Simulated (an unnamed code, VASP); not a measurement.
LiF in VASP and in the unnamed code

File INCAR:

```
SYSTEM = LiF
ALGO = Normal
EDIFF = 1E-7
ENCUT = 520
GGA = CA
ISIF = 2
ISMEAR = 0
LASPH = .TRUE.
LCHARG = .FALSE.
LREAL = .FALSE.
LWAVE = .FALSE.
NBANDS = 18
NELM = 100
PREC = Accurate
SIGMA = 0.05
```

KPOINTS

```
k-points
0
G
  9 9 6
  0 0 0
```

The input POSCAR:

```
LiF
1.0
    2.8259189176      0.0000000000      0.0000000000
   -1.4129594588      2.4473175717      0.0000000000
    0.0000000000      0.0000000000      4.6709613790
Li F
2 2
Direct
    0.3333333333      0.6666666667      0.3839784076
    0.6666666667      0.3333333333      0.8839784076
    0.3333333333      0.6666666667      0.9910195924
    0.6666666667      0.3333333333      0.4910195924
```

Input for the unnamed code:

```yaml
crystal:
  lattice:
    - [2.8259189176, 0.0, 0.0]
    - [-1.4129594588, 2.4473175717, 0.0]
    - [0.0, 0.0, 4.670961379]
  atoms:
    - { symbol: Li, position: [0.3333333333, 0.6666666667, 0.3839784076] }
    - { symbol: Li, position: [0.6666666667, 0.3333333333, 0.8839784076] }
    - { symbol: F, position: [0.3333333333, 0.6666666667, 0.9910195924] }
    - { symbol: F, position: [0.6666666667, 0.3333333333, 0.4910195924] }
basis:
  ecutwfc: 520.0
kpoints:
  mp_grid: { grid: [9, 9, 6] }
hamiltonian:
  xc: lda
scf:
  occupations: { method: gaussian, width: 0.05 }
output:
  forces: true
  stress: true
  eigenvalues: true
```

Alike in both runs: task single point; functional LDA; k mesh 9 × 9 × 6; occupations gaussian, width 0.05 eV; no spin polarisation.

```csv
,VASP,unnamed code
version,VASP 6.6.1,unnamed code
potentials or method,"VASP PAW LDA potentials, release 64 (Li_sv, F)","scalar-relativistic, plane waves, PAW"
plane-wave cutoff (eV),520,520
valence electrons in the cell,20,20
```

VASP gave:

| Property | Result |
| --- | --- |
| gap on the k mesh at the Fermi level (eV) | 8.73 |
| least direct gap on the mesh (eV) | 8.73 |
| rms of the force components (eV/Å) | 0.265 |

Estimate the unnamed code's values.

gap on the k mesh at the Fermi level (eV): 8.75; least direct gap on the mesh (eV): 8.75; rms of the force components (eV/Å): 0.261.

LDA's correlation is that of Perdew and Zunger in VASP and of Perdew and Wang (1992) in the unnamed code. Atom by atom the forces differ by 0.004 eV/Å (rms over components).

Noted on VASP's run: the cutoff is under 1.25 times that of the potentials, so the pressure is a little rough.

Time and hardware:

- unnamed code: 0.75 s of wall time on 1 thread of an AMD EPYC 9R45 (Zen 5), started by `dft run input.yaml --threads 1 --pin off --max-ram 2048MiB --backend cpu --events-out ev --progress --plain --runs-dir out`.

Each time is that of a single run on a host shared with other jobs, which can slow it. A time includes anything else that the run computed. The unnamed code was a development build.
